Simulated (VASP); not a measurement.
# HfC (Fm-3m) in VASP: single point with LDA

Aim: the single point of HfC with LDA.

Program: VASP 6.6.1. These are calculated values, not measurements. Logs are shortened: lines on timing, memory, paths and dates and some standing lists are left out, and cuts for length are marked.

**1. The cell of the first run**

It takes space group Fm-3m (No. 225, cubic). The conventional cell has a = 4.573 Å, b = 4.573 Å, c = 4.573 Å, α = 90.00°, β = 90.00°, γ = 90.00°. Hf (site symmetry m-3m) has 6 C at 2.29 Å within 3.0 Å. Within 3.0 Å of C (site symmetry m-3m) lie 6 Hf at 2.29 Å.

**2. Single point, LDA**

File INCAR:

```
ALGO = Normal
EDIFF = 1E-6
ENCUT = 600
GGA = CA
GGA_COMPAT = F
ISIF = 2
ISMEAR = -1
LASPH = T
LCHARG = F
LREAL = F
LWAVE = F
NBANDS = 14
NELM = 120
PREC = Accurate
SIGMA = 0.05
```

File KPOINTS:

```
k-points
0
Gamma
  14 14 14
```

File POSCAR:

```
HfC
1.0
    0.0000000000      2.2863223082      2.2863223082
    2.2863223082      0.0000000000      2.2863223082
    2.2863223082      2.2863223082      0.0000000000
Hf C
1 1
Direct
    0.5000000000      0.5000000000      0.5000000000
    0.0000000000      0.0000000000      0.0000000000
```

Potentials or basis: VASP PAW LDA potentials, release 64 (Hf_pv, C).

Launch:

```console
cat potpaw_LDA.64/Hf_pv/POTCAR potpaw_LDA.64/C/POTCAR > POTCAR
mpirun -np 1 vasp_std > vasp.out
```

OUTCAR:

```text
EDIFF = 1E-6
   ENCUT = 600
   GGA = CA
   ISIF = 2
   ISMEAR = -1
   LASPH = T
   LREAL = F
   NELM = 120
   PREC = Accurate

 ion  position               nearest neighbor table
   1  0.500  0.500  0.500-   2 2.29   2 2.29   2 2.29   2 2.29   2 2.29   2 2.29
   2  0.000  0.000  0.000-   1 2.29   1 2.29   1 2.29   1 2.29   1 2.29   1 2.29

  LATTYP: Found a face centered cubic cell.
 ALAT       =     4.5726446164

  Lattice vectors:

 A1 = (   0.0000000000,   2.2863223082,   2.2863223082)
 A2 = (   2.2863223082,   0.0000000000,   2.2863223082)
 A3 = (   2.2863223082,   2.2863223082,   0.0000000000)

Analysis of symmetry for initial positions (statically):
=====================================================================
 Subroutine PRICEL returns:
 Original cell was already a primitive cell.

 Routine SETGRP: Setting up the symmetry group for a
 face centered cubic supercell.

 Subroutine GETGRP returns: Found 48 space group operations
 (whereof 48 operations were pure point group operations)
 out of a pool of 48 trial point group operations.

The static configuration has the point symmetry O_h .

Analysis of symmetry for dynamics (positions and initial velocities):
=====================================================================
 Subroutine PRICEL returns:
 Original cell was already a primitive cell.

 Routine SETGRP: Setting up the symmetry group for a
 face centered cubic supercell.

 Subroutine GETGRP returns: Found 48 space group operations
 (whereof 48 operations were pure point group operations)
 out of a pool of 48 trial point group operations.

The dynamic configuration has the point symmetry O_h .

 Subroutine INISYM returns: Found 48 space group operations
 (whereof 48 operations are pure point group operations),
 and found     1 'primitive' translations

----------------------------------------------------------------------------------------

                                     Primitive cell

  volume of cell :      23.9024

  direct lattice vectors                    reciprocal lattice vectors
     0.000000000  2.286322308  2.286322308    -0.218691826  0.218691826  0.218691826
     2.286322308  0.000000000  2.286322308     0.218691826 -0.218691826  0.218691826
     2.286322308  2.286322308  0.000000000     0.218691826  0.218691826 -0.218691826

  length of vectors
     3.233348016  3.233348016  3.233348016     0.378785354  0.378785354  0.378785354

  position of ions in fractional coordinates (direct lattice)
     0.500000000  0.500000000  0.500000000
     0.000000000  0.000000000  0.000000000

  ion indices of the primitive-cell ions
   primitive index   ion index
                 1           1
                 2           2

----------------------------------------------------------------------------------------

 KPOINTS: k-points

Automatic generation of k-mesh.
 Grid dimensions read from file:
 generate k-points for:   14   14   14

 Generating k-lattice:

  Cartesian coordinates                     Fractional coordinates (reciprocal lattice)
    -0.015620845  0.015620845  0.015620845     0.071428571  0.000000000  0.000000000
     0.015620845 -0.015620845  0.015620845     0.000000000  0.071428571  0.000000000
     0.015620845  0.015620845 -0.015620845     0.000000000  0.000000000  0.071428571

  Length of vectors
     0.027056097  0.027056097  0.027056097

  Shift w.r.t. Gamma in fractional coordinates (k-lattice)
     0.000000000  0.000000000  0.000000000

 Subroutine IBZKPT returns following result:
 ===========================================

 Found    104 irreducible k-points:

 Following reciprocal coordinates:
            Coordinates               Weight
  0.000000  0.000000  0.000000      1.000000
  0.071429  0.000000  0.000000      8.000000
  0.142857  0.000000  0.000000      8.000000
  0.214286  0.000000  0.000000      8.000000
  0.285714  0.000000  0.000000      8.000000
  0.357143  0.000000  0.000000      8.000000
[... 16 lines left out ...]
  0.214286  0.142857  0.000000     24.000000
  0.285714  0.142857  0.000000     24.000000
 [... further k-points ...]
   k-points           NKPTS =    104   k-points in BZ     NKDIM =    104   number of bands    NBANDS=     14
   number of dos      NEDOS =    301   number of ions     NIONS =      2
   total plane-waves  NPLWV =  21952
   dimension x,y,z NGX =    28 NGY =   28 NGZ =   28
   dimension x,y,z NGXF=    56 NGYF=   56 NGZF=   56
   ions per type =               1   1
   NGX,Y,Z   is equivalent  to a cutoff of  14.40, 14.40, 14.40 a.u.
   NGXF,Y,Z  is equivalent  to a cutoff of  28.79, 28.79, 28.79 a.u.
 SYSTEM =  unknown system
   PREC   = accura    normal or accurate (medium, high low for compatibility)
   ISTART =      0    job   : 0-new  1-cont  2-samecut
   ICHARG =      2    charge: 1-file 2-atom 10-const
   ISPIN  =      1    spin polarized calculation?
   LNONCOLLINEAR =      F non collinear calculations
   LSORBIT =      F    spin-orbit coupling
   LASPH  =      T    aspherical Exc in radial PAW
   ENCUT  =  600.0 eV  44.10 Ry    6.64 a.u.   6.46  6.46  6.46*2*pi/ulx,y,z
   NELM   =    120;   NELMIN=  2; NELMDL= -5     # of ELM steps
   EDIFF  = 0.1E-05   stopping-criterion for ELM
   LREAL  =      F    real-space projection
   EDIFFG = 0.1E-04   stopping-criterion for IOM
   NSW    =      0    number of steps for IOM
   IBRION =     -1    ionic relax: 0-MD 1-quasi-New 2-CG
   NFREE  =      0    steps in history (QN), initial steepest desc. (CG)
   ISIF   =      2    stress and relaxation
   ISYM   =      2    0-nonsym 1-usesym 2-fastsym
   POTIM  = 0.5000    time-step for ionic-motion
   TEBEG  =    0.0;   TEEND  =   0.0 temperature during run
   PSTRESS=    0.0 pullay stress
   NELECT =      14.0000    total number of electrons
   NUPDOWN=      -1.0000    fix difference up-down
   EMIN   =  10.00;   EMAX   =-10.00  energy-range for DOS
   EFERMI =   0.00;   METHOD = LEGACY
   ISMEAR =    -1;   SIGMA  =   0.05  broadening in eV -4-tet -1-fermi 0-gaus
   EFERMI_NEDOS =   21; number of points for ismear=-14 and -15
   IALGO  =     38    algorithm
   IMIX   =      4    mixing-type and parameters
     AMIX     =   0.40;   BMIX     =  1.00
     AMIX_MAG =   1.60;   BMIX_MAG =  1.00
  volume/ion in A,a.u.               =      11.95        80.65
  Fermi-wavevector in a.u.,A,eV,Ry     =   1.369736  2.588425 25.526917  1.876175
  Thomas-Fermi vector in A             =   2.495584
   LORBIT       =      0    0 simple, 1 ext, 2 COOP (PROOUT), +10 PAW based schemes
   GGA     = CA    functional components
   LHFCALC =     F    Hartree Fock is set to
   AEXX    =    0.0000 exact exchange contribution
   IVDW    =     0    specifies the selected vdW correction
   LEPSILON=     F    determine dielectric tensor
   LRPA    =     F    only Hartree local field effects (RPA)
 non-spin polarized calculation
  energy-cutoff  :      600.00
  volume of cell :       23.90
 maximum number of plane-waves:       821
 NGX is ok and might be reduce to    28

 number of electron      13.9999999 magnetization

 Free energy of the ion-electron system (eV)
  ---------------------------------------------------
  ext. energy  EPLUGINS =         0.00000000
  ---------------------------------------------------
  free energy    TOTEN  =       -22.89707313 eV

  energy without entropy =      -22.89466504  energy(sigma->0) =      -22.89586908

 E-fermi :   6.2365     XC(G=0): -12.7342

 val. band max:        6.1787718364   @ k =   0.4286   0.4286   0.0000
 cond. band min:       6.2491697554   @ k =   0.3571   0.2857   0.0000
 fundamental gap:      0.0703979189
 Fermi energy:         6.2365358447

 k-point     1 :       0.0000    0.0000    0.0000
  band No.  band energies     occupation
      1     -22.9075      2.00000
      2     -22.9075      2.00000
      3     -22.9075      2.00000
      4      -6.1437      2.00000
      5       7.3031      0.00000
      6       7.3031      0.00000
      7       7.3031      0.00000
      8       7.5657      0.00000
      9       7.5657      0.00000
     10       7.5657      0.00000
     11       9.7313      0.00000
     12       9.7313      0.00000
     13      13.8135      0.00000
     14      17.4398      0.00000

 k-point     2 :       0.0714    0.0000    0.0000
  band No.  band energies     occupation
      1     -22.9524      2.00000
      2     -22.9117      2.00000
      3     -22.9117      2.00000
      4      -6.0026      2.00000
      5       6.3458      0.20201
      6       6.6233      0.00087
      7       6.6233      0.00087
      8       7.8547      0.00000
      9       7.8547      0.00000
     10       8.2157      0.00000
     11      10.4049      0.00000
     12      10.4049      0.00000
     13      14.0868      0.00000
     14      17.8242      0.00000

 k-point     3 :       0.1429    0.0000    0.0000
  band No.  band energies     occupation
      1     -23.0758      2.00000
      2     -22.9233      2.00000
      3     -22.9233      2.00000
      4      -5.5957      2.00000
      5       5.0948      2.00000
      6       5.6538      1.99998
      7       5.6538      1.99998
      8       8.2912      0.00000
      9       8.2912      0.00000
     10       8.7051      0.00000
     11      11.7688      0.00000
     12      11.7688      0.00000
     13      14.7742      0.00000
     14      18.8698      0.00000
[... 324 lines left out ...]
 k-point    23 :       0.2143    0.1429    0.0000
  band No.  band energies     occupation
      1     -23.1752      2.00000
      2     -22.9877      2.00000
      3     -22.9787      2.00000
      4      -5.0376      2.00000
      5       3.4506      2.00000
      6       5.3733      2.00000
      7       5.7159      1.99994
      8       6.8833      0.00000
      9       9.9694      0.00000
     10      10.3531      0.00000
     11      11.1311      0.00000
     12      13.1304      0.00000
     13      16.5978      0.00000
     14      19.3983      0.00000

 k-point    24 :       0.2857    0.1429    0.0000
  band No.  band energies     occupation
      1     -23.3279      2.00000
      2     -23.0111      2.00000
      3     -22.9976      2.00000
      4      -4.4589      2.00000
      5       2.6903      2.00000
      6       4.5013      2.00000
      7       5.0828      2.00000
      8       7.3898      0.00000
      9      10.5083      0.00000
     10      10.8738      0.00000
     11      12.4967      0.00000
     12      14.2247      0.00000
     13      17.4006      0.00000
     14      19.3941      0.00000

 [... further k-points ...]

------------------------ aborting loop because EDIFF is reached ----------------------------------------

  FORCE on cell =-STRESS in cart. coord.  units (eV):
  Direction    XX          YY          ZZ          XY          YZ          ZX
  --------------------------------------------------------------------------------------
  -------------------------------------------------------------------------------------
  Total        0.0766861      0.0766861      0.0766861      0.0000000      0.0000000      0.0000000
  in kB        5.1402554      5.1402554      5.1402554      0.0000000      0.0000000      0.0000000
  external PRESSURE =       5.1402554 kB  Pullay stress =       0.0000000 kB

 VOLUME and BASIS-vectors are now :
 -----------------------------------------------------------------------------
  energy-cutoff  :      600.00
  volume of cell :       23.90
      direct lattice vectors                 reciprocal lattice vectors
     0.000000000  2.286322308  2.286322308    -0.218691826  0.218691826  0.218691826
     2.286322308  0.000000000  2.286322308     0.218691826 -0.218691826  0.218691826
     2.286322308  2.286322308  0.000000000     0.218691826  0.218691826 -0.218691826

 POSITION                                       TOTAL-FORCE (eV/Angst)
 -----------------------------------------------------------------------------------
      2.28632      2.28632      2.28632         0.000000      0.000000      0.000000
      0.00000      0.00000      0.00000        -0.000000      0.000000     -0.000000
 -----------------------------------------------------------------------------------
    total drift:                                0.000000      0.000000      0.000000

  FREE ENERGIE OF THE ION-ELECTRON SYSTEM (eV)
  ---------------------------------------------------
  free  energy   TOTEN  =       -22.8970731323 eV

  energy  without entropy=      -22.8946650352  energy(sigma->0) =      -22.89586908
```

It took 42 s on 1 thread of Intel Xeon 8481C, shared host; peak memory 0.18 GiB.

What came out:

- Free energy: -22.8971 eV
- Pressure: 0.5 GPa
- Band gap on the k mesh: zero (bands 7 and 8 overlap by 1.45 eV)

Caveat: spin-orbit coupling is left out, which moves the levels of the heavy elements.

The gap in the log of VASP goes by the Fermi energy; the results here count the filled bands.